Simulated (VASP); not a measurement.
AcTe:

```xyz
2
Lattice="0.0000 3.3005 3.3005 3.3005 0.0000 3.3005 3.3005 3.3005 0.0000" Properties=species:S:1:pos:R:3 pbc="T T T"
Ac    3.3005    3.3005    3.3005
Te    0.0000    0.0000    0.0000
```

Base run:

- Program: VASP 6.6.1
- Functional: PBEsol
- Dispersion: D3(BJ)
- Potentials or basis: VASP PAW PBE potentials, release 64 (Ac, Te)
- Cutoff: 500 eV
- k mesh: 8 × 8 × 8
- Occupations: gaussian, width 0.05 eV
- Spin: no spin polarisation

Its results: band gap on the k mesh zero (an odd number of electrons rules out a gap without spin polarisation); pressure -2.2 GPa.

**Question.** The run is repeated on the same cell with these changes: dispersion from D3(BJ) to none; occupations from gaussian, width 0.05 eV to tetrahedron. What comes out?

**Answer.** Band gap on the k mesh zero (an odd number of electrons rules out a gap without spin polarisation); pressure 0.0 GPa.

Caveats: the PAW data sets were made with another functional, which shifts forces and pressure a little; spin-orbit coupling is left out, which moves the levels of the heavy elements; an odd number of electrons without spin polarisation forces a metal; a magnetic or distorted state may lie lower; tetrahedron occupations give inexact forces and stress in metals (at least some runs).

Wall times with 2 atoms in the input: PBEsol+D3(BJ) single point, 14 s; PBEsol single point, 16 s. They ran on one MPI rank of Intel Xeon 6975P-C (Granite Rapids). Launch command: `mpirun -np 1 vasp_std > vasp.out`. The times give a sense of scale, and aren't a controlled comparison. The hosts were shared with other jobs.
